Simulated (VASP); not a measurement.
# Au3C in VASP: notebook

The runs below take Au3C through single point, relaxation of the atoms, with PBEsol.

Program: VASP 6.6.1. These are calculated values, not measurements. Logs are shortened: lines on timing, memory, paths and dates and some standing lists are left out, and cuts for length are marked.

### Step 1. The cell of the first run

The cell holds a slab with vacuum, 4 atoms: a = 2.888 Å, b = 2.888 Å, c = 19.533 Å, α = 90.00°, β = 90.00°, γ = 90.00°.

### Step 2. Single point, PBEsol

Input file INCAR:

```
SYSTEM = Au3C
PREC     = Accurate       ! precision mode
ENCUT    = 520            ! plane-wave cutoff, eV
EDIFF    = 1E-6           ! SCF threshold, eV
ISMEAR   = 0              ! smearing method
SIGMA    = 0.1            ! smearing width, eV
LREAL    = .FALSE.        ! projectors in reciprocal space
LASPH    = .TRUE.         ! aspherical terms in the spheres
NELM     = 80             ! most SCF steps
ALGO     = Normal         ! electronic algorithm
ISIF     = 2              ! what is computed and relaxed
LWAVE    = .FALSE.        ! write WAVECAR
LCHARG   = .TRUE.         ! write CHGCAR
LDIPOL   = .TRUE.       
IDIPOL   = 3            
DIPOL    = 0.5 0.5 0.355
GGA      = PS             ! functional
LELF     = .TRUE.         ! ELF
LVHAR    = .TRUE.       
LVACPOTAV= .TRUE.       
NBANDS   = 26             ! bands
```

Input file KPOINTS:

```
regular mesh
0
G
  9 9 1
  0 0 0
```

Input file POSCAR:

```
Au3C
1.0
    2.8877312819      0.0000000000      0.0000000000
    0.0000000000      2.8877312819      0.0000000000
    0.0000000000      0.0000000000     19.5329374166
Au C
3 1
Direct
    0.5000000000      0.5000000000      0.2047823077
    0.0000000000      0.0000000000      0.3080165616
    0.5936587748      0.5000000000      0.4187100727
    0.6666666667      1.0000000000      0.4887914492
```

Potentials or basis: VASP PAW PBE potentials, release 64 (Au, C).

Command:

```
$ cat potpaw_PBE.64/Au/POTCAR potpaw_PBE.64/C/POTCAR > POTCAR
$ mpirun -np 1 vasp_std > vasp.out
```

OUTCAR:

```text
SYSTEM = Au3C
   PREC = Accurate
   ENCUT = 520
   EDIFF = 1E-6
   ISMEAR = 0
   LREAL = .FALSE.
   LASPH = .TRUE.
   NELM = 80
   ISIF = 2
   GGA = PS

 ion  position               nearest neighbor table
   1  0.500  0.500  0.205-   2 2.87   2 2.87   2 2.87   2 2.87
   2  0.000  0.000  0.308-   3 2.85   3 2.85   1 2.87   1 2.87   1 2.87   1 2.87   3 3.11   3 3.11

   3  0.594  0.500  0.419-   4 2.00   4 2.00   2 2.85   2 2.85   2 3.11   2 3.11
   4  0.667  0.000  0.489-   3 2.00   3 2.00

  LATTYP: Found a simple tetragonal cell.
 ALAT       =     2.8877312819
 C/A-ratio  =     6.7641118615

  Lattice vectors:

 A1 = (   2.8877312819,   0.0000000000,   0.0000000000)
 A2 = (   0.0000000000,   2.8877312819,   0.0000000000)
 A3 = (   0.0000000000,   0.0000000000,  19.5329374166)

Analysis of symmetry for initial positions (statically):
=====================================================================
 Subroutine PRICEL returns:
 Original cell was already a primitive cell.

 Routine SETGRP: Setting up the symmetry group for a
 simple tetragonal supercell.

 Subroutine GETGRP returns: Found  2 space group operations
 (whereof  2 operations were pure point group operations)
 out of a pool of 16 trial point group operations.

The static configuration has the point symmetry C_1h.

Analysis of symmetry for dynamics (positions and initial velocities):
=====================================================================
 Subroutine PRICEL returns:
 Original cell was already a primitive cell.

 Routine SETGRP: Setting up the symmetry group for a
 simple tetragonal supercell.

 Subroutine GETGRP returns: Found  2 space group operations
 (whereof  2 operations were pure point group operations)
 out of a pool of 16 trial point group operations.

The dynamic configuration has the point symmetry C_1h.

 Subroutine INISYM returns: Found  2 space group operations
 (whereof  2 operations are pure point group operations),
 and found     1 'primitive' translations

----------------------------------------------------------------------------------------

                                     Primitive cell

  volume of cell :     162.8850

  direct lattice vectors                    reciprocal lattice vectors
     2.887731282  0.000000000  0.000000000     0.346292609  0.000000000  0.000000000
     0.000000000  2.887731282  0.000000000     0.000000000  0.346292609  0.000000000
     0.000000000  0.000000000 19.532937417     0.000000000  0.000000000  0.051195577

  length of vectors
     2.887731282  2.887731282 19.532937417     0.346292609  0.346292609  0.051195577

  position of ions in fractional coordinates (direct lattice)
     0.500000000  0.500000000  0.204782308
     0.000000000  0.000000000  0.308016562
     0.593658775  0.500000000  0.418710073
     0.666666667  0.000000000  0.488791449

  ion indices of the primitive-cell ions
   primitive index   ion index
                 1           1
                 2           2
                 3           3
                 4           4

----------------------------------------------------------------------------------------

 KPOINTS: regular mesh

Automatic generation of k-mesh.
 Grid dimensions read from file:
 generate k-points for:    9    9    1

 Generating k-lattice:

  Cartesian coordinates                     Fractional coordinates (reciprocal lattice)
     0.038476957  0.000000000  0.000000000     0.111111111  0.000000000  0.000000000
     0.000000000  0.038476957  0.000000000     0.000000000  0.111111111  0.000000000
     0.000000000  0.000000000  0.051195577     0.000000000  0.000000000  1.000000000

  Length of vectors
     0.038476957  0.038476957  0.051195577

  Shift w.r.t. Gamma in fractional coordinates (k-lattice)
     0.000000000  0.000000000  0.000000000

 Subroutine IBZKPT returns following result:
 ===========================================

 Found     25 irreducible k-points:

 Following reciprocal coordinates:
            Coordinates               Weight
  0.000000  0.000000  0.000000      1.000000
  0.111111  0.000000  0.000000      2.000000
  0.000000  0.111111  0.000000      2.000000
  0.222222  0.000000  0.000000      2.000000
  0.000000  0.222222  0.000000      2.000000
  0.333333  0.000000  0.000000      2.000000
[... 16 lines left out ...]
  0.444444  0.333333  0.000000      4.000000
 -0.333333  0.444444  0.000000      4.000000
   k-points           NKPTS =     25   k-points in BZ     NKDIM =     25   number of bands    NBANDS=     26
   number of dos      NEDOS =    301   number of ions     NIONS =      4
   total plane-waves  NPLWV =  86400
   dimension x,y,z NGX =    24 NGY =   24 NGZ =  150
   dimension x,y,z NGXF=    48 NGYF=   48 NGZF=  300
   ions per type =               3   1
   NGX,Y,Z   is equivalent  to a cutoff of  13.82, 13.82, 12.77 a.u.
   NGXF,Y,Z  is equivalent  to a cutoff of  27.63, 27.63, 25.53 a.u.
 SYSTEM =  Au3C
   PREC   = accura    normal or accurate (medium, high low for compatibility)
   ISTART =      0    job   : 0-new  1-cont  2-samecut
   ICHARG =      2    charge: 1-file 2-atom 10-const
   ISPIN  =      1    spin polarized calculation?
   LNONCOLLINEAR =      F non collinear calculations
   LSORBIT =      F    spin-orbit coupling
   LASPH  =      T    aspherical Exc in radial PAW
   ENCUT  =  520.0 eV  38.22 Ry    6.18 a.u.   5.37  5.37 36.32*2*pi/ulx,y,z
   NELM   =     80;   NELMIN=  2; NELMDL= -5     # of ELM steps
   EDIFF  = 0.1E-05   stopping-criterion for ELM
   LREAL  =      F    real-space projection
   EDIFFG = 0.1E-04   stopping-criterion for IOM
   NSW    =      0    number of steps for IOM
   IBRION =     -1    ionic relax: 0-MD 1-quasi-New 2-CG
   NFREE  =      0    steps in history (QN), initial steepest desc. (CG)
   ISIF   =      2    stress and relaxation
   ISYM   =      2    0-nonsym 1-usesym 2-fastsym
   POTIM  = 0.5000    time-step for ionic-motion
   TEBEG  =    0.0;   TEEND  =   0.0 temperature during run
   PSTRESS=    0.0 pullay stress
   NELECT =      37.0000    total number of electrons
   NUPDOWN=      -1.0000    fix difference up-down
   EMIN   =  10.00;   EMAX   =-10.00  energy-range for DOS
   EFERMI =   0.00;   METHOD = LEGACY
   ISMEAR =     0;   SIGMA  =   0.10  broadening in eV -4-tet -1-fermi 0-gaus
   EFERMI_NEDOS =   21; number of points for ismear=-14 and -15
   IALGO  =     38    algorithm
   IMIX   =      4    mixing-type and parameters
     AMIX     =   0.40;   BMIX     =  1.00
     AMIX_MAG =   1.60;   BMIX_MAG =  1.00
  volume/ion in A,a.u.               =      40.72       274.80
  Fermi-wavevector in a.u.,A,eV,Ry     =   0.998884  1.887617 13.575473  0.997769
  Thomas-Fermi vector in A             =   2.131137
   LORBIT       =      0    0 simple, 1 ext, 2 COOP (PROOUT), +10 PAW based schemes
   GGA     = PS    functional components
   LHFCALC =     F    Hartree Fock is set to
   AEXX    =    0.0000 exact exchange contribution
   IVDW    =     0    specifies the selected vdW correction
   LEPSILON=     F    determine dielectric tensor
   LRPA    =     F    only Hartree local field effects (RPA)
 non-spin polarized calculation
 Gauss-broadening in eV      SIGMA  =   0.10
  energy-cutoff  :      520.00
  volume of cell :      162.89
 maximum number of plane-waves:      4431
 NGX is ok and might be reduce to    24

 dipolmoment           0.000000      0.000000     -0.151969 electrons x Angstroem

 number of electron      37.0000004 magnetization

 dipolmoment           0.000000      0.000000      0.066358 electrons x Angstroem

 Free energy of the ion-electron system (eV)
  ---------------------------------------------------
  ext. energy  EPLUGINS =         0.00000000
  ---------------------------------------------------
  free energy    TOTEN  =       -15.76522932 eV

  energy without entropy =      -15.75484689  energy(sigma->0) =      -15.76003810

 E-fermi :  -0.6469     XC(G=0):  -5.5174

 val. band max:       -0.6577448972   @ k =   0.2222   0.2222   0.0000
 cond. band min:      -0.5785473723   @ k =  -0.2222   0.3333   0.0000
 fundamental gap:      0.0791975248
 Fermi energy:        -0.6469302823

 k-point     1 :       0.0000    0.0000    0.0000
  band No.  band energies     occupation
      1     -13.1361      2.00000
      2      -9.1602      2.00000
      3      -7.8239      2.00000
      4      -7.5626      2.00000
      5      -7.0045      2.00000
      6      -6.8935      2.00000
[... 18 lines left out ...]
     25       6.5396      0.00000
     26       6.9159      0.00000

 k-point     2 :       0.1111    0.0000    0.0000
  band No.  band energies     occupation
      1     -13.0194      2.00000
      2      -8.9208      2.00000
      3      -7.7650      2.00000
      4      -7.2912      2.00000
      5      -6.8712      2.00000
      6      -6.8236      2.00000
[... 18 lines left out ...]
     25       6.6550      0.00000
     26       7.1153      0.00000

 k-point     3 :       0.0000    0.1111    0.0000
  band No.  band energies     occupation
      1     -12.9646      2.00000
      2      -9.0003      2.00000
      3      -7.6400      2.00000
      4      -7.5044      2.00000
      5      -7.0767      2.00000
      6      -6.7353      2.00000
[... 18 lines left out ...]
     25       6.6864      0.00000
     26       7.2449      0.00000

 k-point     4 :       0.2222    0.0000    0.0000
  band No.  band energies     occupation
      1     -12.7116      2.00000
      2      -8.3266      2.00000
      3      -7.6192      2.00000
      4      -6.8166      2.00000
      5      -6.7099      2.00000
      6      -6.5530      2.00000
[... 18 lines left out ...]
     25       6.7538      0.00000
     26       7.3046      0.00000
[... 496 lines left out ...]
      1     -11.5967      2.00000
      2      -7.6520      2.00000
      3      -7.2450      2.00000
      4      -6.7222      2.00000
      5      -6.4714      2.00000
      6      -6.0013      2.00000
[... 18 lines left out ...]
     25       7.3356      0.00000
     26       8.0155      0.00000

 k-point    23 :       0.4444    0.3333    0.0000
  band No.  band energies     occupation
      1     -11.3808      2.00000
      2      -7.6930      2.00000
      3      -7.4672      2.00000
      4      -6.9083      2.00000
      5      -6.6649      2.00000
      6      -6.0265      2.00000
[... 18 lines left out ...]
     25       7.0531      0.00000
     26       8.1832      0.00000

 k-point    24 :      -0.3333    0.4444    0.0000
  band No.  band energies     occupation
      1     -11.5260      2.00000
      2      -7.6944      2.00000
      3      -7.2947      2.00000
      4      -6.8076      2.00000
      5      -6.2930      2.00000
      6      -5.9649      2.00000
[... 18 lines left out ...]
     25       7.4750      0.00000
     26       8.0858      0.00000

 [... further k-points ...]

------------------------ aborting loop because EDIFF is reached ----------------------------------------

  FORCE on cell =-STRESS in cart. coord.  units (eV):
  Direction    XX          YY          ZZ          XY          YZ          ZX
  --------------------------------------------------------------------------------------
  -------------------------------------------------------------------------------------
  Total       -3.0058901      1.1325729     -0.0720535      0.0000000      0.0000000     -0.5674396
  in kB      -29.5666806     11.1402683     -0.7087365      0.0000000      0.0000000     -5.5814767
  external PRESSURE =      -6.3783829 kB  Pullay stress =       0.0000000 kB

 VOLUME and BASIS-vectors are now :
 -----------------------------------------------------------------------------
  energy-cutoff  :      520.00
  volume of cell :      162.89
      direct lattice vectors                 reciprocal lattice vectors
     2.887731282  0.000000000  0.000000000     0.346292609  0.000000000  0.000000000
     0.000000000  2.887731282  0.000000000     0.000000000  0.346292609  0.000000000
     0.000000000  0.000000000 19.532937417     0.000000000  0.000000000  0.051195577

 POSITION                                       TOTAL-FORCE (eV/Angst)
 -----------------------------------------------------------------------------------
      1.44387      1.44387      4.00000        -0.023898      0.000000      0.029276
      0.00000      0.00000      6.01647         0.203576      0.000000     -0.011395
      1.71433      1.44387      8.17864        -0.013291      0.000000     -0.066691
      1.92515      0.00000      9.54753        -0.166388      0.000000      0.048810
 -----------------------------------------------------------------------------------
    total drift:                               -0.000075      0.000000      0.000234

  FREE ENERGIE OF THE ION-ELECTRON SYSTEM (eV)
  ---------------------------------------------------
  free  energy   TOTEN  =       -15.7652293221 eV

  energy  without entropy=      -15.7548468866  energy(sigma->0) =      -15.76003810

 vacuum level on the upper side and lower side of the slab         6.104         4.663
```

It took 3.8 min on 1 thread of AMD EPYC 7R13 (Zen 3), shared host; peak memory 0.29 GiB.

Results:

```
Free energy            : -15.7652 eV
Largest force          : 0.204 eV/Å
Band gap on the k mesh : zero (an odd number of electrons rules out a gap without spin polarisation)
```

Forces in eV/Å, atoms in the order of the input:
```
Au  -0.024  0.000  0.029
Au   0.204  0.000 -0.011
Au  -0.013  0.000 -0.067
C   -0.166  0.000  0.049
```

Levels at points of the mesh, in eV from the Fermi level:
```csv
k point,band 17,band 18,band 19,band 20,band 21,band 22
"(0.00, 0.00, 0.00)",-1.97,-1.78,-0.64,0.98,2.11,3.15
```

Caveat: the PAW data sets were made with another functional, which shifts forces and pressure a little; spin-orbit coupling is left out, which moves the levels of the heavy elements.

### Step 3. Relaxation of the atoms, PBEsol

Input file INCAR:

```
SYSTEM = Au3C
  PREC = Accurate
  ENCUT = 520
  EDIFF = 1E-6
  ISMEAR = 0
  SIGMA = 0.1
  LREAL = .False.
  LASPH = .True.
  NELM = 100
  ALGO = Normal
  ISIF = 2
  LWAVE = .False.
  LCHARG = .False.
  LDIPOL = .True.
  IDIPOL = 3
  DIPOL = 0.5 0.5 0.357
  GGA = PS
  IBRION = 2
  NSW = 50
  EDIFFG = -0.025
```

Input file KPOINTS:

```
regular mesh
0
Gamma
  9 9 1
  0 0 0
```

Input file POSCAR:

```
Au3C
1.0
    2.8877312819      0.0000000000      0.0000000000
    0.0000000000      2.8877312819      0.0000000000
    0.0000000000      0.0000000000     19.5329374166
Au C
3 1
Selective dynamics
Direct
    0.5000000000      0.5000000000      0.2047823077  F F F
    0.0000000000      0.0000000000      0.3080165616  F F F
    0.5000000000      0.5000000000      0.4112508654  T T T
    0.5000000000      0.8333333333      0.5020415647  F F T
```

Potentials or basis: VASP PAW PBE potentials, release 64 (Au, C).

Command:

```
$ cat potpaw_PBE.64/Au/POTCAR potpaw_PBE.64/C/POTCAR > POTCAR
$ mpirun -np 1 vasp_std > vasp.out
```

OUTCAR:

```text
SYSTEM = Au3C
   PREC = Accurate
   ENCUT = 520
   EDIFF = 1E-6
   ISMEAR = 0
   LREAL = .False.
   LASPH = .True.
   NELM = 100
   ISIF = 2
   GGA = PS
   IBRION = 2
   NSW = 50
   EDIFFG = -0.025

 ion  position               nearest neighbor table
   1  0.500  0.500  0.205-   2 2.87   2 2.87   2 2.87   2 2.87
   2  0.000  0.000  0.308-   1 2.87   1 2.87   1 2.87   1 2.87   3 2.87   3 2.87   3 2.87   3 2.87

   3  0.500  0.500  0.411-   4 2.02   4 2.62   2 2.87   2 2.87   2 2.87   2 2.87
   4  0.500  0.833  0.502-   3 2.02   3 2.62

  LATTYP: Found a simple tetragonal cell.
 ALAT       =     2.8877312819
 C/A-ratio  =     6.7641118615
[... 402 lines left out ...]
  free energy    TOTEN  =       -15.72581711 eV

  energy without entropy =      -15.71547986  energy(sigma->0) =      -15.72064848

 E-fermi :  -0.6638     XC(G=0):  -5.5559

 val. band max:       -0.6957420703   @ k =   0.2222   0.1111   0.0000
 cond. band min:      -0.6580238955   @ k =   0.2222   0.2222   0.0000
 fundamental gap:      0.0377181747
 Fermi energy:        -0.6637558236

 k-point     1 :       0.0000    0.0000    0.0000
  band No.  band energies     occupation
      1     -13.0691      2.00000
      2      -9.1353      2.00000
      3      -7.7738      2.00000
      4      -7.5645      2.00000
      5      -7.0379      2.00000
      6      -6.9408      2.00000
[... 589 lines left out ...]
     21       2.1365      0.00000
     22       3.0840      0.00000

 [... further k-points ...]

------------------------ aborting loop because EDIFF is reached ----------------------------------------

 vacuum level on the upper side and lower side of the slab       (xc-potential included)         0.562        -0.803

  FORCE on cell =-STRESS in cart. coord.  units (eV):
  Direction    XX          YY          ZZ          XY          YZ          ZX
  --------------------------------------------------------------------------------------
  -------------------------------------------------------------------------------------
  Total       -2.9457991      0.3010511     -0.1338487      0.0000000      0.9204720      0.0000000
  in kB      -28.9756106      2.9612133     -1.3165690      0.0000000      9.0539905      0.0000000
  external PRESSURE =      -9.1103221 kB  Pullay stress =       0.0000000 kB
[... 19 lines left out ...]
  FREE ENERGIE OF THE ION-ELECTRON SYSTEM (eV)
  ---------------------------------------------------
  free  energy   TOTEN  =       -15.7258171059 eV

  energy  without entropy=      -15.7154798569  energy(sigma->0) =      -15.72064848

 reached required accuracy - stopping structural energy minimisation

 vacuum level on the upper side and lower side of the slab         5.978         4.571
```

CONTCAR:

```text
Au3C
   1.00000000000000
     2.8877312818999998    0.0000000000000000    0.0000000000000000
     0.0000000000000000    2.8877312818999998    0.0000000000000000
     0.0000000000000000    0.0000000000000000   19.5329374165999994
  Au              C
     3     1
Selective dynamics
Direct
     0.5000000000000000    0.5000000000000000    0.2047823077000004   F   F   F
     0.0000000000000000    0.0000000000000000    0.3080165615999988   F   F   F
     0.5000000000000000    0.3433978938188298    0.4212430653612163   T   T   T
     0.5000000000000000    0.8333333332999970    0.4924772513326721   F   F   T

  0.00000000E+00  0.00000000E+00  0.00000000E+00
  0.00000000E+00  0.00000000E+00  0.00000000E+00
  0.00000000E+00  0.00000000E+00  0.00000000E+00
  0.00000000E+00  0.00000000E+00  0.00000000E+00
```

Wall time 22 min (1 thread of Intel Xeon 8481C, shared host); peak memory 0.34 GiB.

What came out:

```yaml
Free_energy: -15.7258 eV
Energy_gained_by_relaxing: 137.0 meV/atom
Ionic_steps: 17
Band_gap_on_the_k_mesh: zero (an odd number of electrons rules out a gap without spin polarisation)
```

Step by step:
```tsv
step	energy change (eV)	largest force on free atoms (eV/Å)	pressure (GPa)
1	0.0000	1.5664	-2.37
2	-0.1167	1.0360	-1.54
3	-0.1187	1.1802	-1.38
4	-0.1917	1.2516	-1.46
5	-0.4257	1.0757	-1.52
6	-0.1666	4.0478	1.65
7	-0.5003	0.7795	-1.38
8	-0.5180	0.8551	-0.43
9	-0.5420	0.3564	-1.06
10	-0.5442	0.3144	-0.92
11	-0.5440	0.3147	-0.98
12	-0.5404	0.3879	-1.43
13	-0.5460	0.1228	-1.16
14	-0.5473	0.0458	-1.07
15	-0.5474	0.0364	-1.04
16	-0.5476	0.0294	-1.00
17	-0.5479	0.0089	-0.91
```

Final structure:
```xyz
4
Lattice="2.8877 0.0000 0.0000 0.0000 2.8877 0.0000 0.0000 0.0000 19.5329" Properties=species:S:1:pos:R:3 pbc="T T T"
Au    1.4439    1.4439    4.0000
Au    0.0000    0.0000    6.0165
Au    1.4439    0.9916    8.2281
C     1.4439    2.4064    9.6195
```

Caveat: the PAW data sets were made with another functional, which shifts forces and pressure a little; spin-orbit coupling is left out, which moves the levels of the heavy elements.

The gap in the log of VASP goes by the Fermi energy; the results here count the filled bands.